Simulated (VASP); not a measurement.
A run of VASP 6.6.1 is set up as follows.

Contents of INCAR:

```
PREC = Accurate
ENCUT = 400
EDIFF = 1E-6
ISMEAR = 1
SIGMA = 0.1
LREAL = F
LASPH = T
NELM = 120
ALGO = Normal
ISIF = 2
LWAVE = F
LCHARG = F
LDIPOL = T
IDIPOL = 3
DIPOL = 0.5 0.5 0.649
GGA = PE
NBANDS = 14
GGA_COMPAT = F
NELMDL = -8
```

KPOINTS

```
Automatic mesh
0
Gamma
  15 15 1
```

File POSCAR:

```
Al
1.0
    3.0028735734      0.0000000291      0.0000000000
   -1.5014368119      2.6005647843      0.0000000000
    0.0000000000      0.0000000000     27.1770683459
Al
4
Direct
    0.6666666667      0.3333333333      0.5261801144
    0.3333333333      0.6666666667      0.6091004854
    1.0000000000      0.0000000000      0.6899804200
    0.6666666667      0.3333333333      0.7723602022
```

Potentials or basis: VASP PAW PBE potentials, release 64 (Al).

Run with:

```sh
$ cat potpaw_PBE.64/Al/POTCAR > POTCAR
$ mpirun -np 1 vasp_std > vasp.out
```

Question: Predict the largest force.

Answer: 0.110 eV/Å.

Question: Predict the band gap on the k mesh.

Answer: Zero (bands 6 and 7 overlap by 2.13 eV).

Forces in eV/Å, atoms in the order of the input:
```
Al   0.000  0.000 -0.016
Al   0.000  0.000 -0.110
Al   0.000  0.000  0.065
Al   0.000  0.000  0.061
```

The PBE single point behind this (4 atoms in its input) took 2.7 min of wall time on one MPI rank of Intel Xeon 8481C. The host was shared, so the time is rough.
